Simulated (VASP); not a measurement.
Runs of VASP 6.6.1 on InWS4. The structure is that of space group P4/mmm (No. 123), or close to it. The cells are those of the table. The cell was generated, and may not be a known phase.

| spin | cell | k mesh | cutoff (eV) | gap on the mesh (eV) | pressure (GPa) | moment (μB) |
| --- | --- | --- | --- | --- | --- | --- |
| off | a = 4.181, b = 4.181, c = 8.116 Å, 6 atoms | 4 × 4 × 2 | 500 | none | 27.4 | - |
| collinear | a = 4.181, b = 4.181, c = 8.116 Å, 6 atoms | 4 × 4 × 2 | 520 | none | 30.2 | 4.09 |
| collinear | a = 4.914, b = 4.914, c = 5.684 Å, 6 atoms | 4 × 4 × 2 | 520 | none | 0.0 | (a) |
| collinear | a = 4.987, b = 4.987, c = 5.546 Å, 6 atoms | 4 × 4 × 4 | 520 | none | (b) | 3.63 |

Alike in all rows: task single point; level PBE; potentials or basis VASP PAW PBE potentials, release 64 (In_d, W_sv, S); smearing gaussian 0.1 eV.

Problem. Estimate the missing entries.

Solution. (a) 3.78; (b) -0.2.

Caveats: some runs use coarse meshes; spin-orbit coupling is left out, which moves the levels of the heavy elements; an odd number of electrons without spin polarisation forces a metal (at least some runs); a magnetic or distorted state may lie lower (at least some runs).

A k mesh can miss the band edges, and the runs leave out spin-orbit coupling on In, W.

A gap of «none» marks levels without a gap at the run's occupations.

Cost: 4 timed runs behind this (PBE single point; inputs of 6 atoms) needed 68 s to 11 min of wall time each, on one MPI rank of AMD EPYC 7R43 (Zen 3) or Intel Xeon 8481C. Launch command: `mpirun -np 1 vasp_std > vasp.out`. The hosts were shared with other jobs, which can slow a run.
